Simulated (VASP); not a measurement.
# KCmO2 (R-3m) in VASP: further runs, part 2 of 2

VASP 6.6.1. Earlier steps stand in the parts before.

### 3 Single point, PBE+U, collinear spin (20.18 Å³/atom)

This run uses another cell than the first one, of 20.18 Å³/atom.

Input file INCAR:

```
PREC = Accurate
ENCUT = 520
EDIFF = 1E-6
ISMEAR = 0
SIGMA = 0.05
LREAL = False
LASPH = True
NELM = 150
ALGO = Normal
ISIF = 2
LWAVE = False
LCHARG = False
ISPIN = 2
MAGMOM = 0 7.18 -0.02 -0.02
LORBIT = 11
LMAXMIX = 6
LDAU = True
LDAUTYPE = 2
LDAUL = -1 3 -1
LDAUU = 0 4 0
LDAUJ = 0 0 0
LDAUPRINT = 1
GGA = PE
NBANDS = 32
```

Input file KPOINTS:

```
Automatic mesh
0
Gamma
  6 6 6
```

Input file POSCAR:

```
KCmO2
1.0
    1.8680262962      1.0785054848      6.6772838000
   -1.8680262962      1.0785054848      6.6772838000
    0.0000000000     -2.1570109700      6.6772837999
K Cm O
1 1 2
Direct
    0.5000000000      0.5000000000      0.5000000000
    0.0000000000      0.0000000000      0.0000000000
    0.2733916838      0.2733916838      0.2733916838
    0.7266083162      0.7266083162      0.7266083162
```

Potentials or basis: VASP PAW PBE potentials, release 64 (K_sv, Cm, O).

Launch:

```
> cat potpaw_PBE.64/K_sv/POTCAR potpaw_PBE.64/Cm/POTCAR potpaw_PBE.64/O/POTCAR > POTCAR
> mpirun -np 1 vasp_std > vasp.out
```

OUTCAR:

```text
PREC = Accurate
   ENCUT = 520
   EDIFF = 1E-6
   ISMEAR = 0
   LREAL = False
   LASPH = True
   NELM = 150
   ISIF = 2
   ISPIN = 2
   LORBIT = 11
   GGA = PE

 ion  position               nearest neighbor table
   1  0.500  0.500  0.500-
   2  0.000  0.000  0.000-   4 2.47   3 2.47   4 2.47   4 2.47   3 2.47   3 2.47
   3  0.273  0.273  0.273-   2 2.47   2 2.47   2 2.47
   4  0.727  0.727  0.727-   2 2.47   2 2.47   2 2.47

  LATTYP: Found a trigonal (rhomboedric) cell.
 ALAT       =     7.0170374995
 COS(alpha) =     0.8582613240

  Lattice vectors:

 A1 = (   1.8680262962,   1.0785054848,   6.6772838000)
 A2 = (  -1.8680262962,   1.0785054848,   6.6772838000)
 A3 = (   0.0000000000,  -2.1570109700,   6.6772837999)

Analysis of symmetry for initial positions (statically):
=====================================================================
 Subroutine PRICEL returns:
[... 1886 lines left out ...]
  FORCE on cell =-STRESS in cart. coord.  units (eV):
  Direction    XX          YY          ZZ          XY          YZ          ZX
  --------------------------------------------------------------------------------------
  -------------------------------------------------------------------------------------
  Total       -3.3411199     -3.3411199     -3.0530320     -0.0000000     -0.0000000      0.0000000
  in kB      -66.3202582    -66.3202582    -60.6017973     -0.0000000     -0.0000000      0.0000000
  external PRESSURE =     -64.4141046 kB  Pullay stress =       0.0000000 kB

 VOLUME and BASIS-vectors are now :
 -----------------------------------------------------------------------------
  energy-cutoff  :      520.00
  volume of cell :       80.72
      direct lattice vectors                 reciprocal lattice vectors
     1.868026296  1.078505485  6.677283800     0.267662185  0.154534835  0.049920498
    -1.868026296  1.078505485  6.677283800    -0.267662185  0.154534835  0.049920498
     0.000000000 -2.157010970  6.677283800     0.000000000 -0.309069669  0.049920498

 POSITION                                       TOTAL-FORCE (eV/Angst)
 -----------------------------------------------------------------------------------
      0.00000     -0.00000     10.01593         0.000000      0.000000     -0.000000
      0.00000      0.00000      0.00000         0.000000      0.000000     -0.000000
      0.00000     -0.00000      5.47654         0.000000     -0.000000      0.017455
      0.00000     -0.00000     14.55531         0.000000      0.000000     -0.017455
 -----------------------------------------------------------------------------------
    total drift:                                0.000000      0.000000     -0.000000

  FREE ENERGIE OF THE ION-ELECTRON SYSTEM (eV)
  ---------------------------------------------------
  free  energy   TOTEN  =       -38.1083835025 eV

  energy  without entropy=      -38.1083835025  energy(sigma->0) =      -38.10838350

 total charge

# of ion       s       p       d       f       tot
--------------------------------------------------
    1        1.959   5.578   0.029   0.000   7.565
    2        2.138   6.292   0.610   7.078  16.118
    3        1.556   3.382   0.000   0.000   4.938
    4        1.556   3.382   0.000   0.000   4.938
--------------------------------------------------
tot          7.208  18.634   0.639   7.078  33.559

 magnetization (x)

# of ion       s       p       d       f       tot
--------------------------------------------------
    1        0.000   0.001   0.001   0.000   0.002
    2        0.020  -0.105   0.082   6.855   6.852
    3       -0.001  -0.034   0.000   0.000  -0.035
    4       -0.001  -0.034   0.000   0.000  -0.035
--------------------------------------------------
tot          0.018  -0.172   0.083   6.855   6.784
```

OSZICAR:

```text
N       E                     dE             d eps       ncg     rms          rms(c)
DAV:   1     0.396293350697E+03    0.39629E+03   -0.17286E+04  4104   0.142E+03
DAV:   2     0.292355909254E+02   -0.36706E+03   -0.33547E+03  4400   0.378E+02
DAV:   3    -0.343314410685E+02   -0.63567E+02   -0.60997E+02  4936   0.144E+02
DAV:   4    -0.385902607358E+02   -0.42588E+01   -0.42427E+01  6872   0.326E+01
DAV:   5    -0.386689755141E+02   -0.78715E-01   -0.78681E-01  5400   0.401E+00    0.321E+01
DAV:   6    -0.366386488533E+02    0.20303E+01   -0.13343E+01  6000   0.345E+01    0.254E+01
DAV:   7    -0.375841683171E+02   -0.94552E+00   -0.41960E+00  5880   0.190E+01    0.170E+01
DAV:   8    -0.364452817362E+02    0.11389E+01   -0.10475E+00  6328   0.125E+01    0.113E+01
DAV:   9    -0.380749795517E+02   -0.16297E+01   -0.32635E-01  6072   0.628E+00    0.389E+00
DAV:  10    -0.380951132920E+02   -0.20134E-01   -0.11877E-01  6272   0.265E+00    0.982E-01
DAV:  11    -0.381065942591E+02   -0.11481E-01   -0.12793E-02  5936   0.111E+00    0.726E-01
DAV:  12    -0.381062331239E+02    0.36114E-03   -0.44801E-03  5776   0.393E-01    0.398E-01
DAV:  13    -0.381080379730E+02   -0.18048E-02   -0.13440E-03  5968   0.446E-01    0.951E-02
DAV:  14    -0.381082760344E+02   -0.23806E-03   -0.47538E-04  5704   0.153E-01    0.726E-02
DAV:  15    -0.381083728904E+02   -0.96856E-04   -0.90294E-05  5728   0.795E-02    0.333E-02
DAV:  16    -0.381083813582E+02   -0.84679E-05   -0.29008E-05  5248   0.286E-02    0.116E-02
DAV:  17    -0.381083828640E+02   -0.15058E-05   -0.25713E-06  5064   0.107E-02    0.849E-03
DAV:  18    -0.381083835025E+02   -0.63843E-06   -0.17571E-06  5048   0.624E-03
   1 F= -.38108384E+02 E0= -.38108384E+02  d E =-.129178E-29  mag=     7.0000
```

stdout:

```text
POSCAR found type information on POSCAR K CmO
 POSCAR found :  3 types and       4 ions
 scaLAPACK will be used
 LDA part: xc-table for (Slater+PW92), standard interpolation
 POSCAR, INCAR and KPOINTS ok, starting setup
 FFT: planning ... GRIDC
 FFT: planning ... GRID_SOFT
 FFT: planning ... GRID
 WAVECAR not read
 entering main loop
```

Run time: 10 min. Hardware: 1 thread of Intel Xeon Platinum 8124M at 3.00GHz (Skylake/Cascade Lake), shared host; peak memory 0.63 GiB.

Results:

```
Free energy                                           : -38.1084 eV
Pressure                                              : -6.4 GPa
Largest force                                         : 0.017 eV/Å
Band gap on the k mesh                                : 1.75 eV
Net moment                                            : 7.00 μB per cell
Site moments                                          : K +0.00; Cm +6.85; O -0.04 μB
Valence electrons inside the program's atomic spheres : K 7.57; Cm 16.12; O 4.94
```

Forces on the atoms (eV/Å):
```
K    0.000  0.000  0.000
Cm   0.000  0.000  0.000
O    0.000  0.000  0.017
O    0.000  0.000 -0.017
```

Stress tensor (GPa, compression positive):
```
-6.63  0.00  0.00
 0.00 -6.63  0.00
 0.00  0.00 -6.06
```

Eigenvalues of the final occupation matrices:
| site | spin | trace | eigenvalues |
| --- | --- | --- | --- |
| site 2 f | 1 | 6.98 | 0.99 1.00 1.00 1.00 1.00 1.00 1.01 |
| site 2 f | 2 | 0.12 | 0.00 0.01 0.01 0.01 0.02 0.02 0.04 |

Caveat: the magnetic or orbital state may not be the lowest; the cell stands under tension; spin-orbit coupling is left out, which moves the levels of the heavy elements. A k mesh can miss the band edges.
